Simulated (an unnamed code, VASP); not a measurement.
**GaN in VASP and in the unnamed code**

```
Ga N
1.0
    -0.01035    2.23701    2.26220
     2.23701   -0.01035    2.26220
     2.22666    2.22666    0.00000
Ga N
1 1
Direct
  0.99930 0.99930 0.00070
  0.25070 0.25070 0.24930
```

Change from the starting cell: strained cell.

Alike in both runs: task relaxation of the atoms; functional PBEsol; k mesh 10 × 10 × 10; occupations gaussian, width 0.02 eV; no spin polarisation.

|  | VASP | unnamed code |
| --- | --- | --- |
| version | VASP 6.6.1 | unnamed code |
| potentials or method | VASP PAW PBE potentials, release 64 (Ga_d, N) | scalar-relativistic, plane waves, PAW |
| plane-wave cutoff (eV) | 520 | 420 |
| valence electrons in the cell | 18 | 18 |

|  | VASP | unnamed code | unnamed code less VASP |
| --- | --- | --- | --- |
| gap on the k mesh at the Fermi level, each at its own relaxed structure (eV) | 1.70 | 1.68 | -0.016 |

VASP's potentials were made for PBE, not for PBEsol, and the unnamed code warns of the same on its side. The unnamed code's warnings: stress scf threshold loose.

Noted on VASP's run: the relaxation stopped at its first step, so nothing moved.

How long it took:

|  | VASP | unnamed code |
| --- | --- | --- |
| wall time | not given | 4.5 s |
| run on | 1 core | 4 threads |
| processor | virtual AMD Turin | Intel Xeon Platinum 8259CL (Skylake/Cascade Lake) |
| launch command | `mpirun -np 1 vasp_std > vasp.out` | `dft run input.yaml --threads 4 --pin off --max-ram 10240MiB --backend cpu --events-out ev --progress --plain --runs-dir out` |

Each run was timed once on a shared host, so it is rough. The unnamed code's time covers its whole relaxation, of 2 steps. The unnamed code was a development build. These times show the scale of the cost.
